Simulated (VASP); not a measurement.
# Ge8Pt9 (P1) in VASP: single point with PBE

Aim: the single point of Ge8Pt9 with PBE.

Program: VASP 6.6.1. These are calculated values, not measurements. Logs are shortened: lines on timing, memory, paths and dates and some standing lists are left out, and cuts for length are marked.

## (1) The cell of the first run

The typed cell holds 17 atoms: a = 6.571 Å, b = 7.114 Å, c = 6.912 Å, α = 84.99°, β = 91.83°, γ = 108.93°.

## (2) Single point, PBE (atoms taken out, then relaxed in part)

Contents of INCAR:

```
SYSTEM = Ge8Pt9
ALGO = Normal
EDIFF = 1E-6
ENCUT = 500
GGA = PE
GGA_COMPAT = .FALSE.
ISIF = 2
ISMEAR = 0
ISYM = 0
LASPH = .TRUE.
LCHARG = .FALSE.
LREAL = .FALSE.
LWAVE = .FALSE.
NBANDS = 115
NELM = 120
PREC = Accurate
SIGMA = 0.1
```

Contents of KPOINTS:

```
k-points
0
G
  4 3 3
  0 0 0
```

Contents of POSCAR:

```
Ge8Pt9
1.0
   -1.9579907190      0.0966756816     -6.2717029723
    7.1047145315     -0.2974350720      0.1953869647
    0.3139876797     -6.9046543223      0.0264392428
Ge Pt
8 9
Direct
    0.8575114603      0.2432447220      0.0150924391
    0.0393099664      0.8067776685      0.0335330954
    0.9585883481      0.2576062127      0.5545450792
    0.9901118052      0.7234825226      0.4564381721
    0.4864185703      0.0778865722      0.6713791445
    0.4424499426      0.5956042259      0.7580483743
    0.4583516726      0.8003194173      0.2363270721
    0.4134431003      0.3592197767      0.2726504794
    0.0931848193      0.9751891592      0.6986502432
    0.0556566826      0.5361160536      0.7806285820
    0.0487975576      0.0807794531      0.2766165696
    0.0956941561      0.5071990012      0.2323799878
    0.7001195628      0.8958855496      0.9472902745
    0.6791767746      0.4990729340      0.0095263644
    0.3929727697      0.0915251016      0.0336331569
    0.6800089374      0.8732143515      0.5276116554
    0.6511897287      0.4364429170      0.5594184333
```

Potentials or basis: VASP PAW PBE potentials, release 64 (Ge_d, Pt).

Started as:

```
$ cat potpaw_PBE.64/Ge_d/POTCAR potpaw_PBE.64/Pt/POTCAR > POTCAR
$ mpirun -np 1 vasp_std > vasp.out
```

OUTCAR:

```text
SYSTEM = Ge8Pt9
   EDIFF = 1E-6
   ENCUT = 500
   GGA = PE
   ISIF = 2
   ISMEAR = 0
   ISYM = 0
   LASPH = .TRUE.
   LREAL = .FALSE.
   NELM = 120
   PREC = Accurate

 ion  position               nearest neighbor table
   1  0.858  0.243  0.015-  13 2.43  14 2.46  10 2.54  11 2.57  12 2.58  15 2.89
   2  0.039  0.807  0.034-   9 2.49  15 2.54  13 2.55  12 2.56  14 2.66  11 2.67  10 2.74
   3  0.959  0.258  0.555-  10 2.54   9 2.56  11 2.57  12 2.71  17 2.72  16 2.77
   4  0.990  0.723  0.456-   9 2.48  12 2.53  17 2.56  10 2.60  11 2.65  16 2.66
   5  0.486  0.078  0.671-   9 2.46  17 2.49  16 2.50  15 2.61  13 2.80
   6  0.442  0.596  0.758-  10 2.45  14 2.49  17 2.54  16 2.55  13 2.67
   7  0.458  0.800  0.236-  16 2.44  13 2.50  15 2.54  12 2.61
   8  0.413  0.359  0.273-  14 2.47  17 2.47  11 2.57  15 2.60  12 2.62
   9  0.093  0.975  0.699-   5 2.46   4 2.48   2 2.49   3 2.56  16 2.82  11 2.98  15 2.99  13 3.02
                            10 3.06
  10  0.056  0.536  0.781-   6 2.45   3 2.54   1 2.54   4 2.60   2 2.74  14 2.91  17 2.93   9 3.06
                            12 3.12
  11  0.049  0.081  0.277-   8 2.57   3 2.57   1 2.57   4 2.65   2 2.67  15 2.84  16 2.93  12 2.94
                             9 2.98  13 3.22
  12  0.096  0.507  0.232-   4 2.53   2 2.56   1 2.58   7 2.61   8 2.62   3 2.71  11 2.94  14 3.08
                            10 3.12
  13  0.700  0.896  0.947-   1 2.43   7 2.50   2 2.55   6 2.67  14 2.78   5 2.80  15 2.90  16 2.92
                             9 3.02  11 3.22
  14  0.679  0.499  0.010-   1 2.46   8 2.47   6 2.49   2 2.66  13 2.78  15 2.89  10 2.91  12 3.08
                            17 3.17
  15  0.393  0.092  0.034-   2 2.54   7 2.54   8 2.60   5 2.61  11 2.84   1 2.89  14 2.89  13 2.90
                             9 2.99
  16  0.680  0.873  0.528-   7 2.44   5 2.50   6 2.55   4 2.66   3 2.77   9 2.82  13 2.92  11 2.93
                            17 3.04
  17  0.651  0.436  0.559-   8 2.47   5 2.49   6 2.54   4 2.56   3 2.72  10 2.93  16 3.04  14 3.17

IMPORTANT INFORMATION: All symmetrisations will be switched off!
NOSYMM: (Re-)initialisation of all symmetry stuff for point group C_1.

----------------------------------------------------------------------------------------

                                     Primitive cell

  volume of cell :     304.4381

  direct lattice vectors                    reciprocal lattice vectors
    -1.957990719  0.096675682 -6.271702972     0.004405544 -0.000415500 -0.160828118
     7.104714531 -0.297435072  0.195386965     0.142233790  0.006298389 -0.044307509
     0.313987680 -6.904654322  0.026439243    -0.006065388 -0.145106979 -0.000343183

  length of vectors
     6.570946052  7.113621600  6.911840465     0.160888983  0.149108269  0.145234094

  position of ions in fractional coordinates (direct lattice)
     0.857511460  0.243244722  0.015092439
     0.039309966  0.806777668  0.033533095
     0.958588348  0.257606213  0.554545079
     0.990111805  0.723482523  0.456438172
     0.486418570  0.077886572  0.671379145
     0.442449943  0.595604226  0.758048374
[... 9 lines left out ...]
     0.680008937  0.873214352  0.527611655
     0.651189729  0.436442917  0.559418433

  ion indices of the primitive-cell ions
   primitive index   ion index
                 1           1
                 2           2
                 3           3
                 4           4
                 5           5
                 6           6
[... 9 lines left out ...]
                16          16
                17          17

----------------------------------------------------------------------------------------

 KPOINTS: k-points

Automatic generation of k-mesh.
 Grid dimensions read from file:
 generate k-points for:    4    3    3

 Generating k-lattice:

  Cartesian coordinates                     Fractional coordinates (reciprocal lattice)
     0.001101386 -0.000103875 -0.040207029     0.250000000  0.000000000  0.000000000
     0.047411263  0.002099463 -0.014769170     0.000000000  0.333333333 -0.000000000
    -0.002021796 -0.048368993 -0.000114394     0.000000000 -0.000000000  0.333333333

  Length of vectors
     0.040222246  0.049702756  0.048411365

  Shift w.r.t. Gamma in fractional coordinates (k-lattice)
     0.000000000  0.000000000  0.000000000

 Subroutine IBZKPT returns following result:
 ===========================================

 Found     19 irreducible k-points:

 Following reciprocal coordinates:
            Coordinates               Weight
  0.000000  0.000000  0.000000      1.000000
  0.250000  0.000000 -0.000000      2.000000
  0.500000  0.000000 -0.000000      1.000000
  0.000000  0.333333  0.000000      2.000000
  0.250000  0.333333  0.000000      2.000000
  0.500000  0.333333  0.000000      2.000000
[... 11 lines left out ...]
  0.500000 -0.333333  0.333333      2.000000
 -0.250000 -0.333333  0.333333      2.000000
   k-points           NKPTS =     19   k-points in BZ     NKDIM =     19   number of bands    NBANDS=    115
   number of dos      NEDOS =    301   number of ions     NIONS =     17
   total plane-waves  NPLWV = 129600
   dimension x,y,z NGX =    48 NGY =   54 NGZ =   50
   dimension x,y,z NGXF=    96 NGYF=  108 NGZF=  100
   ions per type =               8   9
   NGX,Y,Z   is equivalent  to a cutoff of  12.14, 12.62, 12.03 a.u.
   NGXF,Y,Z  is equivalent  to a cutoff of  24.29, 25.24, 24.05 a.u.
 SYSTEM =  Ge8Pt9
   PREC   = accura    normal or accurate (medium, high low for compatibility)
   ISTART =      0    job   : 0-new  1-cont  2-samecut
   ICHARG =      2    charge: 1-file 2-atom 10-const
   ISPIN  =      1    spin polarized calculation?
   LNONCOLLINEAR =      F non collinear calculations
   LSORBIT =      F    spin-orbit coupling
   LASPH  =      T    aspherical Exc in radial PAW
   ENCUT  =  500.0 eV  36.75 Ry    6.06 a.u.  11.98 12.97 12.60*2*pi/ulx,y,z
   NELM   =    120;   NELMIN=  2; NELMDL= -5     # of ELM steps
   EDIFF  = 0.1E-05   stopping-criterion for ELM
   LREAL  =      F    real-space projection
   EDIFFG = 0.1E-04   stopping-criterion for IOM
   NSW    =      0    number of steps for IOM
   IBRION =     -1    ionic relax: 0-MD 1-quasi-New 2-CG
   NFREE  =      0    steps in history (QN), initial steepest desc. (CG)
   ISIF   =      2    stress and relaxation
   ISYM   =      0    0-nonsym 1-usesym 2-fastsym
   POTIM  = 0.5000    time-step for ionic-motion
   TEBEG  =    0.0;   TEEND  =   0.0 temperature during run
   PSTRESS=    0.0 pullay stress
   NELECT =     202.0000    total number of electrons
   NUPDOWN=      -1.0000    fix difference up-down
   EMIN   =  10.00;   EMAX   =-10.00  energy-range for DOS
   EFERMI =   0.00;   METHOD = LEGACY
   ISMEAR =     0;   SIGMA  =   0.10  broadening in eV -4-tet -1-fermi 0-gaus
   EFERMI_NEDOS =   21; number of points for ismear=-14 and -15
   IALGO  =     38    algorithm
   IMIX   =      4    mixing-type and parameters
     AMIX     =   0.40;   BMIX     =  1.00
     AMIX_MAG =   1.60;   BMIX_MAG =  1.00
  volume/ion in A,a.u.               =      17.91       120.85
  Fermi-wavevector in a.u.,A,eV,Ry     =   1.427882  2.698306 27.740193  2.038847
  Thomas-Fermi vector in A             =   2.548004
   LORBIT       =      0    0 simple, 1 ext, 2 COOP (PROOUT), +10 PAW based schemes
   GGA     = PE    functional components
   LHFCALC =     F    Hartree Fock is set to
   AEXX    =    0.0000 exact exchange contribution
   IVDW    =     0    specifies the selected vdW correction
   LEPSILON=     F    determine dielectric tensor
   LRPA    =     F    only Hartree local field effects (RPA)
 non-spin polarized calculation
 Gauss-broadening in eV      SIGMA  =   0.10
  energy-cutoff  :      500.00
  volume of cell :      304.44
 maximum number of plane-waves:      7750
   NGX = 23   NGY = 25   NGZ = 25

 number of electron     201.9999995 magnetization

 Free energy of the ion-electron system (eV)
  ---------------------------------------------------
  ext. energy  EPLUGINS =         0.00000000
  ---------------------------------------------------
  free energy    TOTEN  =       -97.28124830 eV

  energy without entropy =      -97.25398929  energy(sigma->0) =      -97.26761879

 E-fermi :   7.9018     XC(G=0): -11.8320

 val. band max:        7.8457620464   @ k =   0.2500   0.0000  -0.0000
 cond. band min:       7.9229208638   @ k =   0.5000   0.3333   0.3333
 fundamental gap:      0.0771588174
 Fermi energy:         7.9018375998

 k-point     1 :       0.0000    0.0000    0.0000
  band No.  band energies     occupation
      1     -16.9351      2.00000
      2     -16.9246      2.00000
      3     -16.9012      2.00000
      4     -16.8962      2.00000
      5     -16.8771      2.00000
      6     -16.8729      2.00000
[... 105 lines left out ...]
    112      11.7338      0.00000
    113      11.8786      0.00000

 k-point     2 :       0.2500    0.0000   -0.0000
  band No.  band energies     occupation
      1     -16.9352      2.00000
      2     -16.9246      2.00000
      3     -16.9012      2.00000
      4     -16.8961      2.00000
      5     -16.8771      2.00000
      6     -16.8730      2.00000
[... 1964 lines left out ...]
 k-point    19 :      -0.2500   -0.3333    0.3333
  band No.  band energies     occupation
      1     -16.9351      2.00000
      2     -16.9245      2.00000
      3     -16.9011      2.00000
      4     -16.8956      2.00000
      5     -16.8767      2.00000
      6     -16.8726      2.00000
[... 105 lines left out ...]
    112      10.8525      0.00000
    113      11.1379      0.00000
 [bands above 113 left out]

------------------------ aborting loop because EDIFF is reached ----------------------------------------

  FORCE on cell =-STRESS in cart. coord.  units (eV):
  Direction    XX          YY          ZZ          XY          YZ          ZX
  --------------------------------------------------------------------------------------
  -------------------------------------------------------------------------------------
  Total       -0.0044504     -0.0913288     -0.1567186      0.0614567     -0.0036762      0.0066824
  in kB       -0.0234214     -0.4806395     -0.8247686      0.3234302     -0.0193469      0.0351679
  external PRESSURE =      -0.4429432 kB  Pullay stress =       0.0000000 kB

 VOLUME and BASIS-vectors are now :
 -----------------------------------------------------------------------------
  energy-cutoff  :      500.00
  volume of cell :      304.44
      direct lattice vectors                 reciprocal lattice vectors
    -1.957990719  0.096675682 -6.271702972     0.004405544 -0.000415500 -0.160828118
     7.104714531 -0.297435072  0.195386965     0.142233790  0.006298389 -0.044307509
     0.313987680 -6.904654322  0.026439243    -0.006065388 -0.145106979 -0.000343183

 POSITION                                       TOTAL-FORCE (eV/Angst)
 -----------------------------------------------------------------------------------
      0.05392     -0.09366     -5.33013        -0.005718      0.021044      0.002145
      5.66549     -0.46770     -0.08802         0.010307      0.004004      0.001727
      0.12743     -3.81289     -5.94699         0.010571     -0.001001     -0.003841
      3.34482     -3.27102     -6.05626        -0.000180     -0.015549      0.024271
     -0.18824     -4.61178     -3.01770        -0.006065     -0.028885      0.006959
      3.60330     -5.36844     -2.63850         0.003598      0.004467      0.005364
[... 9 lines left out ...]
      5.03815     -3.83696     -4.08025         0.016577     -0.001926      0.013102
      2.00143     -3.92945     -3.98400        -0.012237     -0.000469     -0.024034
 -----------------------------------------------------------------------------------
    total drift:                                0.001979      0.001735     -0.001909

  FREE ENERGIE OF THE ION-ELECTRON SYSTEM (eV)
  ---------------------------------------------------
  free  energy   TOTEN  =       -97.2812482951 eV

  energy  without entropy=      -97.2539892867  energy(sigma->0) =      -97.26761879
```

Wall time 20 min (1 thread of Intel Xeon 8259CL, shared host); peak memory 0.62 GiB.

What came out:

* Free energy: -97.2812 eV
* Pressure: 0.0 GPa
* Largest force: 0.045 eV/Å
* Band gap on the k mesh: zero (bands 101 and 102 overlap by 0.64 eV)

Forces on the atoms (eV/Å):
```
Ge  -0.006  0.021  0.002
Ge   0.010  0.004  0.002
Ge   0.011 -0.001 -0.004
Ge   0.000 -0.016  0.024
Ge  -0.006 -0.029  0.007
Ge   0.004  0.004  0.005
Ge  -0.029  0.004 -0.009
Ge   0.022 -0.016  0.005
Pt  -0.014  0.023  0.009
Pt   0.015 -0.023 -0.004
Pt  -0.020  0.035 -0.020
Pt   0.015 -0.002 -0.013
Pt   0.006  0.007  0.013
Pt  -0.016  0.014  0.011
Pt   0.004 -0.026 -0.017
Pt   0.017 -0.002  0.013
Pt  -0.012  0.000 -0.024
```

Caveat: the cell differs from its parent crystal (atoms taken out, then relaxed in part); spin-orbit coupling is left out, which moves the levels of the heavy elements.

The gap in the log of VASP goes by the Fermi energy; the results here count the filled bands.